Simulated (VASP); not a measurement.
# Zr in VASP: single point with PBE

Aim: the single point of Zr with PBE.

Everything below comes from runs of VASP 6.6.1. Logs are shortened: lines on timing, memory, paths and dates and some standing lists are left out, and cuts for length are marked.

### 1 The cell of the first run

The cell holds a slab with vacuum, 12 atoms: a = 3.233 Å, b = 6.097 Å, c = 27.719 Å, α = 90.00°, β = 90.00°, γ = 105.37°.

### 2 Single point, PBE

File INCAR:

```
SYSTEM = Zr
PREC = Accurate
ENCUT = 520
EDIFF = 1E-6
ISMEAR = 0
SIGMA = 0.1
LREAL = .FALSE.
LASPH = .TRUE.
NELM = 100
ALGO = Fast
ISIF = 2
LWAVE = .FALSE.
LCHARG = .TRUE.
LDIPOL = .TRUE.
IDIPOL = 3
DIPOL = 0.5 0.5 0.500
GGA = PE
LVHAR = .TRUE.
LVACPOTAV = .TRUE.
ISYM = 0
NBANDS = 84
KPAR = 4
```

File KPOINTS:

```
regular mesh
0
G
  11 6 1
  0 0 0
```

File POSCAR:

```
Zr
1.0
    3.2327898661      0.0000000000      0.0000000000
   -1.6163949330      5.8786051464      0.0000000000
    0.0000000000      0.0000000000     27.7192313898
Zr
12
Direct
    0.7856590942      0.5713181884      0.2705702728
    0.0545601641      0.1091203282      0.2853721907
    0.3990655137      0.7981310273      0.3593817801
    0.6679665836      0.3359331671      0.3741836980
    0.0124719331      0.0249438662      0.4481932874
    0.2813730030      0.5627460060      0.4629952053
    0.6258783526      0.2517567051      0.5370047947
    0.8947794225      0.7895588449      0.5518067126
    0.2392847720      0.4785695440      0.6258163020
    0.5081858419      0.0163716838      0.6406182199
    0.8526911914      0.7053823829      0.7146278093
    0.1215922614      0.2431845227      0.7294297272
```

Potentials or basis: VASP PAW PBE potentials, release 64 (Zr_sv).

On the command line:

```bash
cat potpaw_PBE.64/Zr_sv/POTCAR > POTCAR
mpirun -np 4 vasp_std > vasp.out
```

OUTCAR:

```text
SYSTEM = Zr
   PREC = Accurate
   ENCUT = 520
   EDIFF = 1E-6
   ISMEAR = 0
   LREAL = .FALSE.
   LASPH = .TRUE.
   NELM = 100
   ISIF = 2
   GGA = PE
   ISYM = 0

 ion  position               nearest neighbor table
   1  0.786  0.571  0.271-   2 3.19   2 3.19   2 3.19   4 3.19   3 3.23   3 3.23
   2  0.055  0.109  0.285-   3 3.19   3 3.19   1 3.19   1 3.19   1 3.19   4 3.23   4 3.23
   3  0.399  0.798  0.359-   2 3.19   2 3.19   4 3.19   4 3.19   4 3.19   6 3.19   1 3.23   5 3.23
                             5 3.23   1 3.23
   4  0.668  0.336  0.374-   5 3.19   5 3.19   3 3.19   3 3.19   3 3.19   1 3.19   2 3.23   6 3.23
                             6 3.23   2 3.23
   5  0.012  0.025  0.448-   4 3.19   4 3.19   6 3.19   6 3.19   6 3.19   8 3.19   7 3.23   3 3.23
                             3 3.23   7 3.23
   6  0.281  0.563  0.463-   7 3.19   7 3.19   5 3.19   5 3.19   5 3.19   3 3.19   8 3.23   4 3.23
                             4 3.23   8 3.23
   7  0.626  0.252  0.537-   6 3.19   6 3.19   8 3.19   8 3.19   8 3.19  10 3.19   5 3.23   9 3.23
                             9 3.23   5 3.23
   8  0.895  0.790  0.552-   9 3.19   9 3.19   7 3.19   7 3.19   7 3.19   5 3.19   6 3.23  10 3.23
                            10 3.23   6 3.23
   9  0.239  0.479  0.626-   8 3.19   8 3.19  10 3.19  10 3.19  10 3.19  12 3.19   7 3.23  11 3.23
                             7 3.23  11 3.23
  10  0.508  0.016  0.641-  11 3.19  11 3.19   9 3.19   9 3.19   9 3.19   7 3.19  12 3.23   8 3.23
                             8 3.23  12 3.23
  11  0.853  0.705  0.715-  10 3.19  10 3.19  12 3.19  12 3.19  12 3.19   9 3.23   9 3.23
  12  0.122  0.243  0.729-  11 3.19  11 3.19  11 3.19   9 3.19  10 3.23  10 3.23

IMPORTANT INFORMATION: All symmetrisations will be switched off!
NOSYMM: (Re-)initialisation of all symmetry stuff for point group C_1.

----------------------------------------------------------------------------------------

                                     Primitive cell

  volume of cell :     526.7845

  direct lattice vectors                    reciprocal lattice vectors
     3.232789866  0.000000000  0.000000000     0.309330344  0.085054190  0.000000000
    -1.616394933  5.878605146  0.000000000     0.000000000  0.170108380  0.000000000
     0.000000000  0.000000000 27.719231390     0.000000000  0.000000000  0.036076036

  length of vectors
     3.232789866  6.096780384 27.719231390     0.320810656  0.170108380  0.036076036

  position of ions in fractional coordinates (direct lattice)
     0.785659094  0.571318188  0.270570273
     0.054560164  0.109120328  0.285372191
     0.399065514  0.798131027  0.359381780
     0.667966584  0.335933167  0.374183698
     0.012471933  0.024943866  0.448193287
     0.281373003  0.562746006  0.462995205
     0.625878353  0.251756705  0.537004795
     0.894779423  0.789558845  0.551806713
     0.239284772  0.478569544  0.625816302
     0.508185842  0.016371684  0.640618220
     0.852691191  0.705382383  0.714627809
     0.121592261  0.243184523  0.729429727

  ion indices of the primitive-cell ions
   primitive index   ion index
                 1           1
                 2           2
                 3           3
                 4           4
                 5           5
                 6           6
                 7           7
                 8           8
                 9           9
                10          10
                11          11
                12          12

----------------------------------------------------------------------------------------

 KPOINTS: regular mesh

Automatic generation of k-mesh.
 Grid dimensions read from file:
 generate k-points for:   11    6    1

 Generating k-lattice:

  Cartesian coordinates                     Fractional coordinates (reciprocal lattice)
     0.028120940  0.007732199  0.000000000     0.090909091  0.000000000  0.000000000
     0.000000000  0.028351397  0.000000000     0.000000000  0.166666667  0.000000000
     0.000000000  0.000000000  0.036076036     0.000000000  0.000000000  1.000000000

  Length of vectors
     0.029164605  0.028351397  0.036076036

  Shift w.r.t. Gamma in fractional coordinates (k-lattice)
     0.000000000  0.000000000  0.000000000

 -----------------------------------------------------------------------------
|                                                                             |
|           W    W    AA    RRRRR   N    N  II  N    N   GGGG   !!!           |
|           W    W   A  A   R    R  NN   N  II  NN   N  G    G  !!!           |
|           W    W  A    A  R    R  N N  N  II  N N  N  G       !!!           |
|           W WW W  AAAAAA  RRRRR   N  N N  II  N  N N  G  GGG   !            |
|           WW  WW  A    A  R   R   N   NN  II  N   NN  G    G                |
|           W    W  A    A  R    R  N    N  II  N    N   GGGG   !!!           |
|                                                                             |
|     Your reciprocal lattice and k-lattice belong to different lattice       |
|     classes:                                                                |
|                                                                             |
|        The reciprocal lattice is base centered orthorhombic,                |
|        whereas your k-lattice is simple monoclinic.                         |
|                                                                             |
|     Results are often still useful ...                                      |
|                                                                             |
 -----------------------------------------------------------------------------

 WARNING: IBZKPT: internal override: KBLOWUP is changed to .FALSE.
      ... skipping the blow-up phase ...

 Subroutine IBZKPT returns following result:
 ===========================================

 Found     34 irreducible k-points:

 Following reciprocal coordinates:
            Coordinates               Weight
  0.000000  0.000000  0.000000      1.000000
  0.090909  0.000000  0.000000      2.000000
  0.181818  0.000000  0.000000      2.000000
  0.272727  0.000000  0.000000      2.000000
  0.363636  0.000000  0.000000      2.000000
  0.454545 -0.000000  0.000000      2.000000
[... 16 lines left out ...]
  0.454545  0.333333  0.000000      2.000000
 -0.454545  0.333333  0.000000      2.000000
 [... further k-points ...]
   k-points           NKPTS =     34   k-points in BZ     NKDIM =     34   number of bands    NBANDS=     84
   number of dos      NEDOS =    301   number of ions     NIONS =     12
   total plane-waves  NPLWV = 241920
   dimension x,y,z NGX =    24 NGY =   48 NGZ =  210
   dimension x,y,z NGXF=    48 NGYF=   96 NGZF=  420
   ions per type =              12
   NGX,Y,Z   is equivalent  to a cutoff of  12.34, 13.09, 12.59 a.u.
   NGXF,Y,Z  is equivalent  to a cutoff of  24.68, 26.18, 25.19 a.u.
 SYSTEM =  Zr
   PREC   = accura    normal or accurate (medium, high low for compatibility)
   ISTART =      0    job   : 0-new  1-cont  2-samecut
   ICHARG =      2    charge: 1-file 2-atom 10-const
   ISPIN  =      1    spin polarized calculation?
   LNONCOLLINEAR =      F non collinear calculations
   LSORBIT =      F    spin-orbit coupling
   LASPH  =      T    aspherical Exc in radial PAW
   ENCUT  =  520.0 eV  38.22 Ry    6.18 a.u.   6.01 11.34 51.54*2*pi/ulx,y,z
   NELM   =    100;   NELMIN=  2; NELMDL= -5     # of ELM steps
   EDIFF  = 0.1E-05   stopping-criterion for ELM
   LREAL  =      F    real-space projection
   EDIFFG = 0.1E-04   stopping-criterion for IOM
   NSW    =      0    number of steps for IOM
   IBRION =     -1    ionic relax: 0-MD 1-quasi-New 2-CG
   NFREE  =      0    steps in history (QN), initial steepest desc. (CG)
   ISIF   =      2    stress and relaxation
   ISYM   =      0    0-nonsym 1-usesym 2-fastsym
   POTIM  = 0.5000    time-step for ionic-motion
   TEBEG  =    0.0;   TEEND  =   0.0 temperature during run
   PSTRESS=    0.0 pullay stress
   NELECT =     144.0000    total number of electrons
   NUPDOWN=      -1.0000    fix difference up-down
   EMIN   =  10.00;   EMAX   =-10.00  energy-range for DOS
   EFERMI =   0.00;   METHOD = LEGACY
   ISMEAR =     0;   SIGMA  =   0.10  broadening in eV -4-tet -1-fermi 0-gaus
   EFERMI_NEDOS =   21; number of points for ismear=-14 and -15
   IALGO  =     68    algorithm
   IMIX   =      4    mixing-type and parameters
     AMIX     =   0.40;   BMIX     =  1.00
     AMIX_MAG =   1.60;   BMIX_MAG =  1.00
  volume/ion in A,a.u.               =      43.90       296.24
  Fermi-wavevector in a.u.,A,eV,Ry     =   1.062473  2.007783 15.358929  1.128849
  Thomas-Fermi vector in A             =   2.197925
   LORBIT       =      0    0 simple, 1 ext, 2 COOP (PROOUT), +10 PAW based schemes
   GGA     = PE    functional components
   LHFCALC =     F    Hartree Fock is set to
   AEXX    =    0.0000 exact exchange contribution
   IVDW    =     0    specifies the selected vdW correction
   LEPSILON=     F    determine dielectric tensor
   LRPA    =     F    only Hartree local field effects (RPA)
 non-spin polarized calculation
 RMM-DIIS sequential band-by-band and
 Gauss-broadening in eV      SIGMA  =   0.10
  energy-cutoff  :      520.00
  volume of cell :      526.78
 maximum number of plane-waves:     14256
   NGX = 13   NGY = 23   NGZ =103

 dipolmoment           0.000000      0.000000     -0.000239 electrons x Angstroem

 number of electron     144.0000001 magnetization

 dipolmoment           0.000000      0.000000      0.000221 electrons x Angstroem

 Free energy of the ion-electron system (eV)
  ---------------------------------------------------
  ext. energy  EPLUGINS =         0.00000000
  ---------------------------------------------------
  free energy    TOTEN  =       -98.38207378 eV

  energy without entropy =      -98.29840349  energy(sigma->0) =      -98.34023863

 E-fermi :   3.0684     XC(G=0):  -6.6491

 val. band max:        3.0585978798   @ k =   0.0000   0.1667   0.0000
 cond. band min:       3.0722501664   @ k =   0.3636   0.0000   0.0000
 fundamental gap:      0.0136522866
 Fermi energy:         3.0684353732

 k-point     1 :       0.0000    0.0000    0.0000
  band No.  band energies     occupation
      1     -46.0028      2.00000
      2     -46.0027      2.00000
      3     -45.8548      2.00000
      4     -45.8547      2.00000
      5     -45.7393      2.00000
      6     -45.6962      2.00000
[... 76 lines left out ...]
     83       4.4397      0.00000
     84       4.4612      0.00000

 k-point     2 :       0.0909    0.0000    0.0000
  band No.  band energies     occupation
      1     -45.9987      2.00000
      2     -45.9987      2.00000
      3     -45.8519      2.00000
      4     -45.8518      2.00000
      5     -45.7326      2.00000
      6     -45.6909      2.00000
[... 1903 lines left out ...]
     83       4.1782      0.00000
     84       4.5138      0.00000

 k-point    24 :      -0.4545    0.3333    0.0000
  band No.  band energies     occupation
      1     -45.9525      2.00000
      2     -45.9524      2.00000
      3     -45.8191      2.00000
      4     -45.8190      2.00000
      5     -45.6361      2.00000
      6     -45.6207      2.00000
[... 76 lines left out ...]
     83       4.1689      0.00000
     84       4.2935      0.00000

 [... further k-points ...]

------------------------ aborting loop because EDIFF is reached ----------------------------------------

  FORCE on cell =-STRESS in cart. coord.  units (eV):
  Direction    XX          YY          ZZ          XY          YZ          ZX
  --------------------------------------------------------------------------------------
  -------------------------------------------------------------------------------------
  Total       -6.8474326     -4.7060601     -3.7462005      0.0159992     -0.7623755     -0.0114770
  in kB      -20.8259776    -14.3131459    -11.3938015      0.0486603     -2.3187108     -0.0349064
  external PRESSURE =     -15.5109750 kB  Pullay stress =       0.0000000 kB

 VOLUME and BASIS-vectors are now :
 -----------------------------------------------------------------------------
  energy-cutoff  :      520.00
  volume of cell :      526.78
      direct lattice vectors                 reciprocal lattice vectors
     3.232789866  0.000000000  0.000000000     0.309330344  0.085054190  0.000000000
    -1.616394933  5.878605146  0.000000000     0.000000000  0.170108380  0.000000000
     0.000000000  0.000000000 27.719231390     0.000000000  0.000000000  0.036076036

 POSITION                                       TOTAL-FORCE (eV/Angst)
 -----------------------------------------------------------------------------------
      1.61639      3.35855      7.50000        -0.002668     -0.090264      0.477862
      0.00000      0.64148      7.91030         0.004168      0.313588      0.278338
      0.00000      4.69190      9.96179        -0.003031     -0.170070     -0.425403
      1.61639      1.97482     10.37208         0.002443     -0.087477     -0.411892
      0.00000      0.14664     12.42357        -0.000564      0.064752      0.121486
      0.00000      3.30816     12.83387         0.001462     -0.034016      0.015202
      1.61639      1.47998     14.88536        -0.001498      0.033879     -0.014867
      1.61639      4.64150     15.29566         0.000553     -0.064633     -0.121191
      0.00000      2.81332     17.34715        -0.002420      0.087389      0.411379
      1.61639      0.09624     17.75744         0.003001      0.170134      0.424878
      1.61639      4.14666     19.80893        -0.004224     -0.313747     -0.278248
      0.00000      1.42959     20.21923         0.002777      0.090466     -0.477545
 -----------------------------------------------------------------------------------
    total drift:                                0.000036      0.000110     -0.000288

  FREE ENERGIE OF THE ION-ELECTRON SYSTEM (eV)
  ---------------------------------------------------
  free  energy   TOTEN  =       -98.3820737781 eV

  energy  without entropy=      -98.2984034906  energy(sigma->0) =      -98.34023863

 vacuum level on the upper side and lower side of the slab         6.884         6.881
```

Wall time 42 min (4 MPI ranks of Oxide Virtual Turin-like, shared host); peak memory 1.2 GiB.

Results:

```yaml
Free_energy: -98.3821 eV
Largest_force: 0.486 eV/Å
Band_gap_on_the_k_mesh: zero (bands 72 and 73 overlap by 0.46 eV)
```

Forces on the atoms (eV/Å):
```
Zr  -0.003 -0.090  0.478
Zr   0.004  0.314  0.278
Zr  -0.003 -0.170 -0.425
Zr   0.002 -0.087 -0.412
Zr  -0.001  0.065  0.121
Zr   0.001 -0.034  0.015
Zr  -0.001  0.034 -0.015
Zr   0.001 -0.065 -0.121
Zr  -0.002  0.087  0.411
Zr   0.003  0.170  0.425
Zr  -0.004 -0.314 -0.278
Zr   0.003  0.090 -0.478
```

Levels at points of the mesh, in eV from the Fermi level:
| k point | band 70 | band 71 | band 72 | band 73 | band 74 | band 75 |
| --- | --- | --- | --- | --- | --- | --- |
| (0.00, 0.00, 0.00) | 0.00 | 0.14 | 0.15 | 0.46 | 0.59 | 0.64 |
| (0.00, 0.50, 0.00) | -0.11 | -0.11 | 0.12 | 0.18 | 0.25 | 0.40 |
